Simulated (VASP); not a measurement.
# Co3O4 (Fd-3m) in VASP: single point with r2SCAN

Aim: the single point of Co3O4 with r2SCAN.

All numbers are computed with VASP 6.6.1; they aren't measurements. Logs are shortened: lines on timing, memory, paths and dates and some standing lists are left out, and cuts for length are marked.

**1. The cell of the first run**

Symmetry: Fd-3m, No. 227, cubic system. Conventional cell: a = 8.065 Å, b = 8.065 Å, c = 8.065 Å, α = 90.00°, β = 90.00°, γ = 90.00°. Within 2.5 Å of Co (site symmetry -3m) lie 6 O at 1.92 Å. Within 2.6 Å of Co (site symmetry -43m) lie 4 O at 1.93 Å. Within 2.6 Å of O (site symmetry 3m) lie 4 Co at 1.92 to 1.93 Å and 3 O at 2.55 Å.

**2. Single point, r2SCAN, collinear spin, ferrimagnetic start**

File POSCAR:

```
Co3O4
1.0
    0.0000000000      4.0325000000      4.0325000000
    4.0325000000      0.0000000000      4.0325000000
    4.0325000000      4.0325000000      0.0000000000
Co O
6 8
Direct
    0.6250000000      0.6250000000      0.6250000000
    0.1250000000      0.6250000000      0.6250000000
    0.6250000000      0.6250000000      0.1250000000
    0.6250000000      0.1250000000      0.6250000000
    0.0000000000      0.0000000000      0.0000000000
    0.2500000000      0.2500000000      0.2500000000
    0.3880000000      0.3880000000      0.3880000000
    0.4140000000      0.8620000000      0.8620000000
    0.3880000000      0.3880000000      0.8360000000
    0.8620000000      0.4140000000      0.8620000000
    0.8360000000      0.3880000000      0.3880000000
    0.8620000000      0.8620000000      0.8620000000
    0.3880000000      0.8360000000      0.3880000000
    0.8620000000      0.8620000000      0.4140000000
```

File INCAR.step1:

```
PREC = Accurate
ENCUT = 520
ISMEAR = -1
SIGMA = 0.05
LREAL = F
LASPH = T
NELM = 150
ISPIN = 2
MAGMOM = 3 3 3 3 -3 -3 0 0 0 0 0 0 0 0
LMAXMIX = 4
NBANDS = 68
GGA = PE
ALGO = Normal
EDIFF = 1E-4
LWAVE = T
LCHARG = F
```

File INCAR.step2:

```
PREC = Accurate
ENCUT = 520
EDIFF = 1E-6
ISMEAR = -1
SIGMA = 0.05
LREAL = F
LASPH = T
NELM = 150
ALGO = Normal
ISIF = 2
LWAVE = F
LCHARG = F
ISPIN = 2
MAGMOM = 3 3 3 3 -3 -3 0 0 0 0 0 0 0 0
LORBIT = 11
LMAXMIX = 4
METAGGA = R2SCAN
LMIXTAU = T
NBANDS = 68
ISTART = 1
```

File KPOINTS:

```
Automatic mesh
0
Gamma
  6 6 6
```

Potentials or basis: VASP PAW PBE potentials, release 64 (Co, O).

Started as:

```sh
> cat potpaw_PBE.64/Co/POTCAR potpaw_PBE.64/O/POTCAR > POTCAR
> cp INCAR.step1 INCAR
> mpirun -np 1 vasp_std > vasp.out
> cp INCAR.step2 INCAR
> mpirun -np 1 vasp_std > vasp.out
```

OUTCAR:

```text
PREC = Accurate
   ENCUT = 520
   EDIFF = 1E-6
   ISMEAR = -1
   LREAL = F
   LASPH = T
   NELM = 150
   ISIF = 2
   ISPIN = 2
   LORBIT = 11
   METAGGA = R2SCAN
   ISTART = 1

 ion  position               nearest neighbor table
   1  0.625  0.625  0.625-   8 1.92  10 1.92  11 1.92  13 1.92   9 1.92  14 1.92   2 2.85   3 2.85
                             4 2.85   3 2.85   4 2.85   2 2.85
   2  0.125  0.625  0.625-   9 1.92  10 1.92  13 1.92  14 1.92   7 1.92  12 1.92   1 2.85   3 2.85
                             4 2.85   1 2.85   3 2.85   4 2.85
   3  0.625  0.625  0.125-   8 1.92  10 1.92  11 1.92  13 1.92  12 1.92   7 1.92   1 2.85   1 2.85
                             2 2.85   4 2.85   4 2.85   2 2.85
   4  0.625  0.125  0.625-   8 1.92   9 1.92  11 1.92  14 1.92  12 1.92   7 1.92   1 2.85   3 2.85
                             1 2.85   2 2.85   3 2.85   2 2.85
   5  0.000  0.000  0.000-  12 1.93  10 1.93   8 1.93  14 1.93
   6  0.250  0.250  0.250-   7 1.93   9 1.93  11 1.93  13 1.93
   7  0.388  0.388  0.388-   2 1.92   3 1.92   4 1.92   6 1.93
   8  0.414  0.862  0.862-   3 1.92   4 1.92   1 1.92   5 1.93
   9  0.388  0.388  0.836-   2 1.92   4 1.92   1 1.92   6 1.93
  10  0.862  0.414  0.862-   2 1.92   3 1.92   1 1.92   5 1.93
  11  0.836  0.388  0.388-   3 1.92   4 1.92   1 1.92   6 1.93
  12  0.862  0.862  0.862-   2 1.92   3 1.92   4 1.92   5 1.93
  13  0.388  0.836  0.388-   2 1.92   3 1.92   1 1.92   6 1.93
  14  0.862  0.862  0.414-   2 1.92   4 1.92   1 1.92   5 1.93

  LATTYP: Found a face centered cubic cell.
 ALAT       =     8.0650000000

  Lattice vectors:

 A1 = (   0.0000000000,   4.0325000000,   4.0325000000)
 A2 = (   4.0325000000,   0.0000000000,   4.0325000000)
 A3 = (   4.0325000000,   4.0325000000,   0.0000000000)

Analysis of symmetry for initial positions (statically):
=====================================================================
 Subroutine PRICEL returns:
 Original cell was already a primitive cell.

 Routine SETGRP: Setting up the symmetry group for a
 face centered cubic supercell.

 Subroutine GETGRP returns: Found 48 space group operations
 (whereof 24 operations were pure point group operations)
 out of a pool of 48 trial point group operations.

The static configuration has the point symmetry T_d .
 The point group associated with its full space group is O_h .

Analysis of symmetry for dynamics (positions and initial velocities):
=====================================================================
 Subroutine PRICEL returns:
 Original cell was already a primitive cell.

 Routine SETGRP: Setting up the symmetry group for a
 face centered cubic supercell.

 Subroutine GETGRP returns: Found 48 space group operations
 (whereof 24 operations were pure point group operations)
 out of a pool of 48 trial point group operations.

The dynamic configuration has the point symmetry T_d .
 The point group associated with its full space group is O_h .

Analysis of structural, dynamic, and magnetic symmetry:
=====================================================================
 Subroutine PRICEL returns:
 Original cell was already a primitive cell.

 Routine SETGRP: Setting up the symmetry group for a
 face centered cubic supercell.

 Subroutine GETGRP returns: Found 48 space group operations
 (whereof 24 operations were pure point group operations)
 out of a pool of 48 trial point group operations.

The overall configuration has the point symmetry T_d .
 The point group associated with its full space group is O_h .

 Subroutine INISYM returns: Found 48 space group operations
 (whereof 24 operations are pure point group operations),
 and found     1 'primitive' translations

----------------------------------------------------------------------------------------

                                     Primitive cell

  volume of cell :     131.1454

  direct lattice vectors                    reciprocal lattice vectors
     0.000000000  4.032500000  4.032500000    -0.123992560  0.123992560  0.123992560
     4.032500000  0.000000000  4.032500000     0.123992560 -0.123992560  0.123992560
     4.032500000  4.032500000  0.000000000     0.123992560  0.123992560 -0.123992560

  length of vectors
     5.702816190  5.702816190  5.702816190     0.214761414  0.214761414  0.214761414

  position of ions in fractional coordinates (direct lattice)
     0.625000000  0.625000000  0.625000000
     0.125000000  0.625000000  0.625000000
     0.625000000  0.625000000  0.125000000
     0.625000000  0.125000000  0.625000000
[... 99 lines left out ...]
   TEBEG  =    0.0;   TEEND  =   0.0 temperature during run
   PSTRESS=    0.0 pullay stress
   NELECT =     102.0000    total number of electrons
   NUPDOWN=      -1.0000    fix difference up-down
   EMIN   =  10.00;   EMAX   =-10.00  energy-range for DOS
   EFERMI =   0.00;   METHOD = LEGACY
   ISMEAR =    -1;   SIGMA  =   0.05  broadening in eV -4-tet -1-fermi 0-gaus
   EFERMI_NEDOS =   21; number of points for ismear=-14 and -15
   IALGO  =     38    algorithm
   IMIX   =      4    mixing-type and parameters
     AMIX     =   0.40;   BMIX     =  1.00
     AMIX_MAG =   1.60;   BMIX_MAG =  1.00
  volume/ion in A,a.u.               =       9.37        63.22
  Fermi-wavevector in a.u.,A,eV,Ry     =   1.505534  2.845046 30.839401  2.266632
  Thomas-Fermi vector in A             =   2.616370
   LORBIT       =     11    0 simple, 1 ext, 2 COOP (PROOUT), +10 PAW based schemes
   METAGGA = R2SCAN    functional components
   LHFCALC =     F    Hartree Fock is set to
   AEXX    =    0.0000 exact exchange contribution
   IVDW    =     0    specifies the selected vdW correction
   LEPSILON=     F    determine dielectric tensor
   LRPA    =     F    only Hartree local field effects (RPA)
 spin polarized calculation
  energy-cutoff  :      520.00
  volume of cell :      131.15
 maximum number of plane-waves:      3582
   NGX = 21   NGY = 21   NGZ = 21

 number of electron     102.0000009 magnetization      -5.9999992

 Free energy of the ion-electron system (eV)
  ---------------------------------------------------
  ext. energy  EPLUGINS =         0.00000000
  ---------------------------------------------------
  free energy    TOTEN  =      -146.31148024 eV

  energy without entropy =     -146.31147662  energy(sigma->0) =     -146.31147843

 E-fermi :   7.0809     XC(G=0): -12.8670

 val. band max:        6.4743642061   @ k =   0.5000   0.3333   0.0000
 cond. band min:       7.5933199217   @ k =   0.5000   0.5000   0.0000
 fundamental gap:      1.1189557157
 Fermi energy:         7.0808894946

 spin component 1

 k-point     1 :       0.0000    0.0000    0.0000
  band No.  band energies     occupation
      1     -14.8910      1.00000
      2     -13.4705      1.00000
      3     -13.1753      1.00000
      4     -13.1753      1.00000
      5     -13.1753      1.00000
      6     -13.1348      1.00000
[... 1045 lines left out ...]
     62       9.5445      0.00000
     63      14.3818      0.00000
 Fermi energy:         7.0808894946

 spin component 2

 k-point     1 :       0.0000    0.0000    0.0000
  band No.  band energies     occupation
      1     -15.0085      1.00000
      2     -13.6036      1.00000
      3     -13.3154      1.00000
      4     -13.3154      1.00000
      5     -13.3154      1.00000
      6     -13.2745      1.00000
[... 1045 lines left out ...]
     62       8.8244      0.00000
     63      13.6595      0.00000
 [bands above 63 left out]

------------------------ aborting loop because EDIFF is reached ----------------------------------------

  FORCE on cell =-STRESS in cart. coord.  units (eV):
  Direction    XX          YY          ZZ          XY          YZ          ZX
  --------------------------------------------------------------------------------------
  -------------------------------------------------------------------------------------
  Total       -1.2059769     -1.2059769     -1.2059769     -0.0000000      0.0000000      0.0000000
  in kB      -14.7331785    -14.7331785    -14.7331785     -0.0000000      0.0000000      0.0000000
  external PRESSURE =     -14.7331785 kB  Pullay stress =       0.0000000 kB

 VOLUME and BASIS-vectors are now :
 -----------------------------------------------------------------------------
  energy-cutoff  :      520.00
  volume of cell :      131.15
      direct lattice vectors                 reciprocal lattice vectors
     0.000000000  4.032500000  4.032500000    -0.123992560  0.123992560  0.123992560
     4.032500000  0.000000000  4.032500000     0.123992560 -0.123992560  0.123992560
     4.032500000  4.032500000  0.000000000     0.123992560  0.123992560 -0.123992560

 POSITION                                       TOTAL-FORCE (eV/Angst)
 -----------------------------------------------------------------------------------
      5.04062      5.04062      5.04062        -0.000000      0.000000      0.000000
      5.04062      3.02437      3.02437        -0.000000      0.000000     -0.000000
      3.02437      3.02437      5.04062        -0.000000      0.000000      0.000000
      3.02437      5.04062      3.02437        -0.000000      0.000000      0.000000
      0.00000      0.00000      0.00000        -0.000000      0.000000      0.000000
      2.01625      2.01625      2.01625        -0.000000      0.000000      0.000000
      3.12922      3.12922      3.12922         0.030734      0.030734      0.030734
      6.95203      5.14547      5.14547        -0.030734      0.030734      0.030734
      4.93578      4.93578      3.12922        -0.030734     -0.030734      0.030734
      5.14547      6.95203      5.14547         0.030734     -0.030734      0.030734
      3.12922      4.93578      4.93578         0.030734     -0.030734     -0.030734
      6.95203      6.95203      6.95203        -0.030734     -0.030734     -0.030734
      4.93578      3.12922      4.93578        -0.030734      0.030734     -0.030734
      5.14547      5.14547      6.95203         0.030734      0.030734     -0.030734
 -----------------------------------------------------------------------------------
    total drift:                                0.000000     -0.000000      0.000000

  FREE ENERGIE OF THE ION-ELECTRON SYSTEM (eV)
  ---------------------------------------------------
  free  energy   TOTEN  =      -146.3114802416 eV

  energy  without entropy=     -146.3114766229  energy(sigma->0) =     -146.31147843

 total charge

# of ion       s       p       d       tot
------------------------------------------
    1        0.427   0.658   7.266   8.351
    2        0.427   0.658   7.266   8.351
    3        0.427   0.658   7.266   8.351
    4        0.427   0.658   7.266   8.351
    5        0.370   0.477   7.124   7.971
    6        0.370   0.477   7.124   7.971
    7        1.562   3.494   0.000   5.056
    8        1.562   3.494   0.000   5.056
    9        1.562   3.494   0.000   5.056
   10        1.562   3.494   0.000   5.056
   11        1.562   3.494   0.000   5.056
   12        1.562   3.494   0.000   5.056
   13        1.562   3.494   0.000   5.056
   14        1.562   3.494   0.000   5.056
--------------------------------------------------
tot         14.947  31.536  43.313  89.795

 magnetization (x)

# of ion       s       p       d       tot
------------------------------------------
    1       -0.004  -0.006  -0.054  -0.064
    2       -0.004  -0.006  -0.054  -0.064
    3       -0.004  -0.006  -0.054  -0.064
    4       -0.004  -0.006  -0.054  -0.064
    5       -0.020  -0.066  -2.470  -2.556
    6       -0.020  -0.066  -2.470  -2.556
    7       -0.006  -0.050   0.000  -0.056
    8       -0.006  -0.050   0.000  -0.056
    9       -0.006  -0.050   0.000  -0.056
   10       -0.006  -0.050   0.000  -0.056
   11       -0.006  -0.050   0.000  -0.056
   12       -0.006  -0.050   0.000  -0.056
   13       -0.006  -0.050   0.000  -0.056
   14       -0.006  -0.050   0.000  -0.056
--------------------------------------------------
tot         -0.103  -0.560  -5.155  -5.818
```

Run time: 36 min. Hardware: 1 thread of Oxide Virtual Turin-like, shared host; peak memory 0.43 GiB.

What came out:

```yaml
Free_energy: -146.3115 eV
Pressure: -1.5 GPa
Largest_force: 0.053 eV/Å
Band_gap_on_the_k_mesh: 1.12 eV (least direct gap 1.19 eV)
Net_moment: -6.00 μB per cell
Site_moments: Co -0.06, -2.56 (each value once); O -0.06 μB
Valence_electrons_inside_the_program's_atomic_spheres: Co 8.35, 7.97 (each value once); O 5.06
```

Forces in eV/Å, atoms in the order of the input:
```
Co   0.000  0.000  0.000
Co   0.000  0.000  0.000
Co   0.000  0.000  0.000
Co   0.000  0.000  0.000
Co   0.000  0.000  0.000
Co   0.000  0.000  0.000
O    0.031  0.031  0.031
O   -0.031  0.031  0.031
O   -0.031 -0.031  0.031
O    0.031 -0.031  0.031
O    0.031 -0.031 -0.031
O   -0.031 -0.031 -0.031
O   -0.031  0.031 -0.031
O    0.031  0.031 -0.031
```

Levels at points of the mesh, in eV from the valence-band top:
Spin up:
```tsv
k point	band 44	band 45	band 46	band 47	band 48	band 49	band 50	band 51	band 52	band 53
(0.00, 0.00, 0.00)	-0.65	-0.57	-0.57	-0.27	-0.27	1.30	1.30	1.30	2.58	2.58
(0.50, 0.00, 0.00)	-0.47	-0.35	-0.35	-0.08	-0.07	1.67	1.67	1.78	1.78	1.95
(0.50, 0.50, 0.00)	-0.45	-0.28	-0.28	-0.07	-0.07	1.12	1.12	1.34	1.34	1.75
```
Spin down:
```
           k point  band 50  band 51  band 52  band 53  band 54  band 55  band 56  band 57  band 58  band 59
(0.00, 0.00, 0.00)    -0.84    -0.84    -0.71    -0.71    -0.71     2.30     2.30     2.30     2.44     2.44
(0.50, 0.00, 0.00)    -0.62    -0.62    -0.52    -0.52    -0.37     1.88     2.05     2.05     2.06     2.06
(0.50, 0.50, 0.00)    -0.52    -0.33    -0.33    -0.24    -0.24     1.39     1.39     1.73     1.73     2.26
```

Caveat: the PAW data sets were made with another functional, which shifts forces and pressure a little.
